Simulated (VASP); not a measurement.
Input of a VASP 6.6.1 run:

Contents of INCAR:

```
SYSTEM = AuI3
PREC = Accurate
ENCUT = 500
EDIFF = 1E-6
ISMEAR = 0
SIGMA = 0.05
LREAL = .FALSE.
LASPH = .TRUE.
NELM = 200
ALGO = Normal
ISIF = 2
LWAVE = .FALSE.
LCHARG = .TRUE.
ISPIN = 2
MAGMOM = 2 0 0 0
LORBIT = 11
LMAXMIX = 4
GGA = PE
LELF = .TRUE.
LVHAR = .TRUE.
NBANDS = 28
GGA_COMPAT = .FALSE.
```

KPOINTS

```
Automatic mesh
0
G
  3 3 3
  0 0 0
```

Contents of POSCAR:

```
AuI3
1.0
    6.1403985300      0.0000000000      0.0000000000
    0.0000000000      6.1403985300      0.0000000000
    0.0000000000      0.0000000000      6.1403985300
Au I
1 3
Direct
    0.0000000000      0.0000000000      0.0000000000
    0.5000000000      0.0000000000      0.0000000000
    0.0000000000      0.0000000000      0.5000000000
    0.0000000000      0.5000000000      0.0000000000
```

Potentials or basis: VASP PAW PBE potentials, release 64 (Au, I).

The run is started by

```bash
$ cat potpaw_PBE.64/Au/POTCAR potpaw_PBE.64/I/POTCAR > POTCAR
$ mpirun -np 1 vasp_std > vasp.out
```

Task: What does it give for the pressure?

Result: -3.6 GPa.

Task: Estimate the net moment.

Result: 0.00 μB per cell.

Task: What does it give for the band gap on the k mesh?

Result: Zero (filled and empty bands overlap).

Caveat: the cell stands under tension; spin-orbit coupling is left out, which moves the levels of the heavy elements.

Time and hardware: the PBE single point behind this (4 atoms in its input) needed 85 s (wall time) on one MPI rank of Intel Xeon 8481C. The host was shared with other jobs.
